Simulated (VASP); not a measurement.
# B3Rh (Pm-3m) in VASP: notebook

The runs below take B3Rh through single point, with PBE.

Everything below comes from runs of VASP 6.6.1. Logs are shortened: lines on timing, memory, paths and dates and some standing lists are left out, and cuts for length are marked.

### 1 The cell of the first run

The structure is cubic, space group Pm-3m (No. 221). The conventional cell has a = 3.192 Å, b = 3.192 Å, c = 3.192 Å, α = 90.00°, β = 90.00°, γ = 90.00°. Within 3.0 Å of B (site symmetry 4/mmm) lie 8 B at 2.26 Å and 4 Rh at 2.26 Å. Within 3.0 Å of Rh (site symmetry m-3m) lie 12 B at 2.26 Å.

### 2 Single point, PBE

Contents of INCAR:

```
SYSTEM = B3Rh
PREC     = Accurate       ! precision mode
ENCUT    = 500            ! plane-wave cutoff, eV
EDIFF    = 1E-6           ! SCF threshold, eV
ISMEAR   = -1             ! smearing method
SIGMA    = 0.01           ! smearing width, eV
LREAL    = .False.        ! projectors in reciprocal space
LASPH    = .True.         ! aspherical terms in the spheres
NELM     = 120            ! most SCF steps
ALGO     = Normal         ! electronic algorithm
ISIF     = 2              ! what is computed and relaxed
LWAVE    = .False.        ! write WAVECAR
LCHARG   = .False.        ! write CHGCAR
GGA      = PE             ! functional
NBANDS   = 20             ! bands
GGA_COMPAT= .False.
```

Contents of KPOINTS:

```
regular mesh
0
Gamma
  12 12 12
  0 0 0
```

Contents of POSCAR:

```
B3Rh
1.0
    3.1922113065      0.0000000000      0.0000000000
    0.0000000000      3.1922113065      0.0000000000
    0.0000000000      0.0000000000      3.1922113065
B Rh
3 1
Direct
    0.5000000000      0.0000000000      0.5000000000
    0.0000000000      0.5000000000      0.5000000000
    0.5000000000      0.5000000000      0.0000000000
    0.0000000000      0.0000000000      0.0000000000
```

Potentials or basis: VASP PAW PBE potentials, release 64 (B, Rh_pv).

Run with:

```sh
cat potpaw_PBE.64/B/POTCAR potpaw_PBE.64/Rh_pv/POTCAR > POTCAR
mpirun -np 1 vasp_std > vasp.out
```

OUTCAR:

```text
SYSTEM = B3Rh
   PREC = Accurate
   ENCUT = 500
   EDIFF = 1E-6
   ISMEAR = -1
   LREAL = .False.
   LASPH = .True.
   NELM = 120
   ISIF = 2
   GGA = PE

 ion  position               nearest neighbor table
   1  0.500  0.000  0.500-   4 2.26   4 2.26   4 2.26   4 2.26
   2  0.000  0.500  0.500-   4 2.26   4 2.26   4 2.26   4 2.26
   3  0.500  0.500  0.000-   4 2.26   4 2.26   4 2.26   4 2.26
   4  0.000  0.000  0.000-   1 2.26   2 2.26   3 2.26   1 2.26   2 2.26   2 2.26   3 2.26   2 2.26
                             1 2.26   3 2.26   1 2.26   3 2.26

  LATTYP: Found a simple cubic cell.
 ALAT       =     3.1922113065

  Lattice vectors:

 A1 = (   3.1922113065,   0.0000000000,   0.0000000000)
 A2 = (   0.0000000000,   3.1922113065,   0.0000000000)
 A3 = (   0.0000000000,   0.0000000000,   3.1922113065)

Analysis of symmetry for initial positions (statically):
=====================================================================
 Subroutine PRICEL returns:
 Original cell was already a primitive cell.

 Routine SETGRP: Setting up the symmetry group for a
 simple cubic supercell.

 Subroutine GETGRP returns: Found 48 space group operations
 (whereof 48 operations were pure point group operations)
 out of a pool of 48 trial point group operations.

The static configuration has the point symmetry O_h .

Analysis of symmetry for dynamics (positions and initial velocities):
=====================================================================
 Subroutine PRICEL returns:
 Original cell was already a primitive cell.

 Routine SETGRP: Setting up the symmetry group for a
 simple cubic supercell.

 Subroutine GETGRP returns: Found 48 space group operations
 (whereof 48 operations were pure point group operations)
 out of a pool of 48 trial point group operations.

The dynamic configuration has the point symmetry O_h .

 Subroutine INISYM returns: Found 48 space group operations
 (whereof 48 operations are pure point group operations),
 and found     1 'primitive' translations

----------------------------------------------------------------------------------------

                                     Primitive cell

  volume of cell :      32.5293

  direct lattice vectors                    reciprocal lattice vectors
     3.192211306  0.000000000  0.000000000     0.313262470  0.000000000  0.000000000
     0.000000000  3.192211306  0.000000000     0.000000000  0.313262470  0.000000000
     0.000000000  0.000000000  3.192211306     0.000000000  0.000000000  0.313262470

  length of vectors
     3.192211306  3.192211306  3.192211306     0.313262470  0.313262470  0.313262470

  position of ions in fractional coordinates (direct lattice)
     0.500000000  0.000000000  0.500000000
     0.000000000  0.500000000  0.500000000
     0.500000000  0.500000000  0.000000000
     0.000000000  0.000000000  0.000000000

  ion indices of the primitive-cell ions
   primitive index   ion index
                 1           1
                 2           2
                 3           3
                 4           4

----------------------------------------------------------------------------------------

 KPOINTS: regular mesh

Automatic generation of k-mesh.
 Grid dimensions read from file:
 generate k-points for:   12   12   12

 Generating k-lattice:

  Cartesian coordinates                     Fractional coordinates (reciprocal lattice)
     0.026105206  0.000000000  0.000000000     0.083333333  0.000000000  0.000000000
     0.000000000  0.026105206  0.000000000     0.000000000  0.083333333  0.000000000
     0.000000000  0.000000000  0.026105206     0.000000000  0.000000000  0.083333333

  Length of vectors
     0.026105206  0.026105206  0.026105206

  Shift w.r.t. Gamma in fractional coordinates (k-lattice)
     0.000000000  0.000000000  0.000000000

 Subroutine IBZKPT returns following result:
 ===========================================

 Found     84 irreducible k-points:

 Following reciprocal coordinates:
            Coordinates               Weight
  0.000000  0.000000  0.000000      1.000000
  0.083333  0.000000  0.000000      6.000000
  0.166667  0.000000  0.000000      6.000000
  0.250000  0.000000  0.000000      6.000000
  0.333333  0.000000  0.000000      6.000000
  0.416667  0.000000  0.000000      6.000000
[... 16 lines left out ...]
  0.333333  0.333333  0.000000     12.000000
  0.416667  0.333333  0.000000     24.000000
 [... further k-points ...]
   k-points           NKPTS =     84   k-points in BZ     NKDIM =     84   number of bands    NBANDS=     20
   number of dos      NEDOS =    301   number of ions     NIONS =      4
   total plane-waves  NPLWV =  13824
   dimension x,y,z NGX =    24 NGY =   24 NGZ =   24
   dimension x,y,z NGXF=    48 NGYF=   48 NGZF=   48
   ions per type =               3   1
   NGX,Y,Z   is equivalent  to a cutoff of  12.50, 12.50, 12.50 a.u.
   NGXF,Y,Z  is equivalent  to a cutoff of  25.00, 25.00, 25.00 a.u.
 SYSTEM =  B3Rh
   PREC   = accura    normal or accurate (medium, high low for compatibility)
   ISTART =      0    job   : 0-new  1-cont  2-samecut
   ICHARG =      2    charge: 1-file 2-atom 10-const
   ISPIN  =      1    spin polarized calculation?
   LNONCOLLINEAR =      F non collinear calculations
   LSORBIT =      F    spin-orbit coupling
   LASPH  =      T    aspherical Exc in radial PAW
   ENCUT  =  500.0 eV  36.75 Ry    6.06 a.u.   5.82  5.82  5.82*2*pi/ulx,y,z
   NELM   =    120;   NELMIN=  2; NELMDL= -5     # of ELM steps
   EDIFF  = 0.1E-05   stopping-criterion for ELM
   LREAL  =      F    real-space projection
   EDIFFG = 0.1E-04   stopping-criterion for IOM
   NSW    =      0    number of steps for IOM
   IBRION =     -1    ionic relax: 0-MD 1-quasi-New 2-CG
   NFREE  =      0    steps in history (QN), initial steepest desc. (CG)
   ISIF   =      2    stress and relaxation
   ISYM   =      2    0-nonsym 1-usesym 2-fastsym
   POTIM  = 0.5000    time-step for ionic-motion
   TEBEG  =    0.0;   TEEND  =   0.0 temperature during run
   PSTRESS=    0.0 pullay stress
   NELECT =      24.0000    total number of electrons
   NUPDOWN=      -1.0000    fix difference up-down
   EMIN   =  10.00;   EMAX   =-10.00  energy-range for DOS
   EFERMI =   0.00;   METHOD = LEGACY
   ISMEAR =    -1;   SIGMA  =   0.01  broadening in eV -4-tet -1-fermi 0-gaus
   EFERMI_NEDOS =   21; number of points for ismear=-14 and -15
   IALGO  =     38    algorithm
   IMIX   =      4    mixing-type and parameters
     AMIX     =   0.40;   BMIX     =  1.00
     AMIX_MAG =   1.60;   BMIX_MAG =  1.00
  volume/ion in A,a.u.               =       8.13        54.88
  Fermi-wavevector in a.u.,A,eV,Ry     =   1.479291  2.795455 29.773654  2.188302
  Thomas-Fermi vector in A             =   2.593467
   LORBIT       =      0    0 simple, 1 ext, 2 COOP (PROOUT), +10 PAW based schemes
   GGA     = PE    functional components
   LHFCALC =     F    Hartree Fock is set to
   AEXX    =    0.0000 exact exchange contribution
   IVDW    =     0    specifies the selected vdW correction
   LEPSILON=     F    determine dielectric tensor
   LRPA    =     F    only Hartree local field effects (RPA)
 non-spin polarized calculation
  energy-cutoff  :      500.00
  volume of cell :       32.53
 maximum number of plane-waves:       844
 NGX is ok and might be reduce to    24
   NGX = 11   NGY = 11   NGZ = 11

 number of electron      23.9999988 magnetization

 Free energy of the ion-electron system (eV)
  ---------------------------------------------------
  ext. energy  EPLUGINS =         0.00000000
  ---------------------------------------------------
  free energy    TOTEN  =       -23.90289572 eV

  energy without entropy =      -23.90263110  energy(sigma->0) =      -23.90276341

 E-fermi :  11.6779     XC(G=0): -13.3200

 val. band max:       11.6557197218   @ k =   0.4167   0.1667   0.0000
 cond. band min:      11.6903947617   @ k =   0.5000   0.0833   0.0833
 fundamental gap:      0.0346750400
 Fermi energy:        11.6779242895

 k-point     1 :       0.0000    0.0000    0.0000
  band No.  band energies     occupation
      1     -36.5800      2.00000
      2     -36.5800      2.00000
      3     -36.5800      2.00000
      4      -4.1308      2.00000
      5       3.9644      2.00000
      6       3.9644      2.00000
[... 12 lines left out ...]
     19      19.4585      0.00000
     20      19.4585      0.00000

 k-point     2 :       0.0833    0.0000    0.0000
  band No.  band energies     occupation
      1     -36.5853      2.00000
      2     -36.5795      2.00000
      3     -36.5795      2.00000
      4      -4.0343      2.00000
      5       3.7570      2.00000
      6       3.9866      2.00000
[... 12 lines left out ...]
     19      19.2101      0.00000
     20      19.2101      0.00000

 k-point     3 :       0.1667    0.0000    0.0000
  band No.  band energies     occupation
      1     -36.5996      2.00000
      2     -36.5780      2.00000
      3     -36.5780      2.00000
      4      -3.7482      2.00000
      5       3.1360      2.00000
      6       4.0487      2.00000
[... 12 lines left out ...]
     19      18.6976      0.00000
     20      18.6976      0.00000

 k-point     4 :       0.2500    0.0000    0.0000
  band No.  band energies     occupation
      1     -36.6190      2.00000
      2     -36.5759      2.00000
      3     -36.5759      2.00000
      4      -3.2819      2.00000
      5       2.2090      2.00000
      6       4.1376      2.00000
[... 429 lines left out ...]
 k-point    23 :       0.3333    0.3333    0.0000
  band No.  band energies     occupation
      1     -36.6324      2.00000
      2     -36.6324      2.00000
      3     -36.5678      2.00000
      4      -1.4341      2.00000
      5       1.5596      2.00000
      6       2.6374      2.00000
[... 12 lines left out ...]
     19      18.0546      0.00000
     20      20.1269      0.00000

 k-point    24 :       0.4167    0.3333    0.0000
  band No.  band energies     occupation
      1     -36.6466      2.00000
      2     -36.6309      2.00000
      3     -36.5663      2.00000
      4      -0.9066      2.00000
      5       1.1134      2.00000
      6       2.7850      2.00000
[... 12 lines left out ...]
     19      18.5996      0.00000
     20      20.3124      0.00000

 [... further k-points ...]

------------------------ aborting loop because EDIFF is reached ----------------------------------------

  FORCE on cell =-STRESS in cart. coord.  units (eV):
  Direction    XX          YY          ZZ          XY          YZ          ZX
  --------------------------------------------------------------------------------------
  -------------------------------------------------------------------------------------
  Total        0.0161912      0.0161912      0.0161912     -0.0000000     -0.0000000      0.0000000
  in kB        0.7974683      0.7974683      0.7974683     -0.0000000     -0.0000000      0.0000000
  external PRESSURE =       0.7974683 kB  Pullay stress =       0.0000000 kB

 VOLUME and BASIS-vectors are now :
 -----------------------------------------------------------------------------
  energy-cutoff  :      500.00
  volume of cell :       32.53
      direct lattice vectors                 reciprocal lattice vectors
     3.192211306  0.000000000  0.000000000     0.313262470  0.000000000  0.000000000
     0.000000000  3.192211306  0.000000000     0.000000000  0.313262470  0.000000000
     0.000000000  0.000000000  3.192211306     0.000000000  0.000000000  0.313262470

 POSITION                                       TOTAL-FORCE (eV/Angst)
 -----------------------------------------------------------------------------------
      1.59611      0.00000      1.59611         0.000000      0.000000      0.000000
      0.00000      1.59611      1.59611         0.000000      0.000000      0.000000
      1.59611      1.59611      0.00000         0.000000      0.000000      0.000000
      0.00000      0.00000      0.00000         0.000000      0.000000      0.000000
 -----------------------------------------------------------------------------------
    total drift:                                0.000000      0.000000      0.000000

  FREE ENERGIE OF THE ION-ELECTRON SYSTEM (eV)
  ---------------------------------------------------
  free  energy   TOTEN  =       -23.9028957213 eV

  energy  without entropy=      -23.9026310965  energy(sigma->0) =      -23.90276341
```

Wall time 22 s (1 thread of Intel Xeon (Emerald Rapids), shared host); peak memory 0.17 GiB.

Results:

```
Free energy            : -23.9029 eV
Pressure               : 0.1 GPa
Band gap on the k mesh : zero (bands 12 and 13 overlap by 0.30 eV)
```

### 3 Single point, PBE

Contents of INCAR:

```
  PREC = Accurate
  ENCUT = 500
  EDIFF = 1E-6
  ISMEAR = 0
  SIGMA = 0.01
  LREAL = F
  LASPH = T
  NELM = 120
  ALGO = Normal
  ISIF = 2
  LWAVE = F
  LCHARG = F
  GGA = PE
  NBANDS = 20
  GGA_COMPAT = F
```

Contents of KPOINTS:

```
Automatic mesh
0
Gamma
  12 12 12
```

POSCAR is that of step 2.

Potentials or basis: VASP PAW PBE potentials, release 64 (B, Rh_pv).

Run with:

```sh
cat potpaw_PBE.64/B/POTCAR potpaw_PBE.64/Rh_pv/POTCAR > POTCAR
mpirun -np 1 vasp_std > vasp.out
```

It took 24 s on 1 thread of Intel Xeon (Emerald Rapids), shared host; peak memory 0.17 GiB.

Results (log left out):

```
Free energy            : -23.9028 eV
Pressure               : 0.1 GPa
Band gap on the k mesh : zero (bands 12 and 13 overlap by 0.30 eV)
```

Levels at points of the mesh, in eV from the Fermi level:
```csv
k point,band 8,band 9,band 10,band 11,band 12,band 13,band 14,band 15,band 16,band 17
"(0.00, 0.00, 0.00)",-5.04,-5.04,-3.98,-3.98,-3.98,2.76,2.76,2.76,3.48,3.48
"(0.50, 0.00, 0.00)",-7.20,-3.83,-3.03,-0.57,-0.57,-0.23,1.60,1.60,1.93,5.77
"(0.50, 0.50, 0.00)",-6.30,-6.30,-3.11,-2.20,-1.80,0.06,2.95,2.95,4.39,5.32
"(0.50, 0.50, 0.50)",-6.38,-6.38,-6.38,-2.80,-2.80,1.55,1.55,1.55,3.42,8.03
```

The gap in the log of VASP goes by the Fermi energy; the results here count the filled bands.